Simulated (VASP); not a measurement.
Input of a VASP 6.6.1 run:

POSCAR

```
Mg2SO
1.0
    3.4367443755      0.0000000000      0.0000000000
   -1.7183721878      2.9763079355      0.0000000000
    0.0000000000      0.0000000000      5.9229709337
O S Mg
1 1 2
Direct
    0.6666666667      0.3333333333     -0.0001914278
    0.3333333333      0.6666666667      0.4870672572
    0.6666666667      0.3333333333      0.6752839056
    0.3333333333      0.6666666667      0.0878402650
```

Contents of INCAR.step1:

```
PREC     = Accurate       # precision mode
ENCUT    = 520            # plane-wave cutoff, eV
EDIFF    = 1E-5           # SCF threshold, eV
ISMEAR   = 0              # smearing method
SIGMA    = 0.01           # smearing width, eV
LREAL    = False          # projectors in reciprocal space
LASPH    = True           # aspherical terms in the spheres
NELM     = 100            # most SCF steps
ALGO     = Normal         # electronic algorithm
ISIF     = 2              # what is computed and relaxed
LWAVE    = True           # write WAVECAR
LCHARG   = False          # write CHGCAR
GGA      = PE             # functional
NBANDS   = 16             # bands
```

The input INCAR.step2:

```
PREC     = Accurate       # precision mode
ENCUT    = 520            # plane-wave cutoff, eV
EDIFF    = 1E-6           # SCF threshold, eV
ISMEAR   = 0              # smearing method
SIGMA    = 0.01           # smearing width, eV
LREAL    = False          # projectors in reciprocal space
LASPH    = True           # aspherical terms in the spheres
NELM     = 100            # most SCF steps
ALGO     = Normal         # electronic algorithm
ISIF     = 2              # what is computed and relaxed
LWAVE    = False          # write WAVECAR
LCHARG   = False          # write CHGCAR
GGA      = PE             # functional
LHFCALC  = True           # exact exchange
HFSCREEN = 0.2079         # screening, 1/A
PRECFOCK = Normal       
ISTART   = 1            
NBANDS   = 16             # bands
```

File KPOINTS:

```
Automatic mesh
0
Gamma
  6 6 4
```

Potentials or basis: VASP PAW PBE potentials, release 64 (O, S, Mg).

Command:

```console
$ cat potpaw_PBE.64/O/POTCAR potpaw_PBE.64/S/POTCAR potpaw_PBE.64/Mg/POTCAR > POTCAR
$ cp INCAR.step1 INCAR
$ mpirun -np 1 vasp_std > vasp.out
$ cp INCAR.step2 INCAR
$ mpirun -np 1 vasp_std > vasp.out
```

(1) Predict the band gap on the k mesh.

(2) Predict the pressure.

(3) What does it give for the largest force?

Answers

(1) 2.21 eV, direct.

(2) 9.6 GPa.

(3) 0.019 eV/Å.

Caveat: the cell differs from its parent crystal (biaxial xy strain -5.2%); the PAW data sets were made with another functional, which shifts forces and pressure a little.

Time and hardware: the HSE06 single point behind this (4 atoms in its input) needed 27 min of wall time on one MPI rank of AMD EPYC 9R45 (Zen 5). The host was shared with other jobs.
